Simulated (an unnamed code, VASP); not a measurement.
**One calculation of MoS2, two programs**

INCAR

```
ALGO = Normal
EDIFF = 1E-6
ENCUT = 520
GGA = PS
ISIF = 2
ISMEAR = 0
LASPH = True
LCHARG = False
LREAL = False
LWAVE = False
NBANDS = 35
NELM = 80
PREC = Accurate
SIGMA = 0.05
```

Contents of KPOINTS:

```
k-points
0
Gamma
  12 12 2
```

Contents of POSCAR:

```
MoS2
1.0
    3.1885536904      0.0000000000      0.0000000000
   -1.5942768452      2.6797516944      0.0000000000
    0.0000000000      0.0000000000     12.5788196111
Mo S
2 4
Direct
    0.3333333333      0.6666666667      0.2500000000
    0.6666666667      0.3333333333      0.7500000000
    0.3333333333      0.6666666667      0.6260538431
    0.6666666667      0.3333333333      0.1260538431
    0.3333333333      0.6666666667      0.8739461569
    0.6666666667      0.3333333333      0.3739461569
```

Input for the unnamed code:

```yaml
crystal:
  lattice:
    - [3.1885536904, 0.0, 0.0]
    - [-1.5942768452, 2.6797516944, 0.0]
    - [0.0, 0.0, 12.5788196111]
  atoms:
    - { symbol: Mo, position: [0.3333333333, 0.6666666667, 0.25] }
    - { symbol: Mo, position: [0.6666666667, 0.3333333333, 0.75] }
    - { symbol: S, position: [0.3333333333, 0.6666666667, 0.6260538431] }
    - { symbol: S, position: [0.6666666667, 0.3333333333, 0.1260538431] }
    - { symbol: S, position: [0.3333333333, 0.6666666667, 0.8739461569] }
    - { symbol: S, position: [0.6666666667, 0.3333333333, 0.3739461569] }
basis:
  ecutwfc: 420
kpoints:
  mp_grid: { grid: [12, 12, 2] }
hamiltonian:
  xc: pbesol
scf:
  occupations: { method: gaussian, width: 0.05 }
output:
  forces: true
  stress: true
  eigenvalues: true
  write_density: true
  write_potential: true
  elf: true
  volumetric_format: npy
```

Change from the starting cell: strain +0.0150 x Voigt [1, -1, 0, 0, 0, 0], atoms carried along.

Alike in both runs: task single point; functional PBEsol; k mesh 12 × 12 × 2; occupations gaussian, width 0.05 eV; no spin polarisation.

```csv
,VASP,unnamed code
version,VASP 6.6.1,unnamed code
potentials or method,"VASP PAW PBE potentials, release 64 (Mo_sv, S)","scalar-relativistic, plane waves, PAW"
plane-wave cutoff (eV),520,420
valence electrons in the cell,52,52
```

|  | VASP | unnamed code | unnamed code less VASP |
| --- | --- | --- | --- |
| gap on the k mesh at the Fermi level (eV) | 1.00 | 0.99 | -0.015 |
| least direct gap on the mesh (eV) | 1.74 | 1.74 | -0.005 |
| pressure (GPa) | 0.1 | 0.1 | +0.02 |
| traceless stress, the component that is largest in VASP (GPa) | 2.79 | 2.77 | -0.017 |
| rms of the force components (eV/Å) | 0.089 | 0.089 | +0.0003 |

VASP's potentials were made for PBE, not for PBEsol. Atom by atom the forces differ by 0.001 eV/Å (rms over components).

Run times:

- unnamed code: 13 s of wall time on 1 thread of an Intel Xeon Platinum 8488C (Sapphire Rapids), started by `dft run input.yaml --threads 1 --pin off --max-ram 2560MiB --backend cpu --events-out ev --progress --plain --runs-dir out`.

Each time is that of a single run on a shared host, so it is rough. A run may also have computed things that aren't shown. The unnamed code was a development build. These times show the scale of the cost.
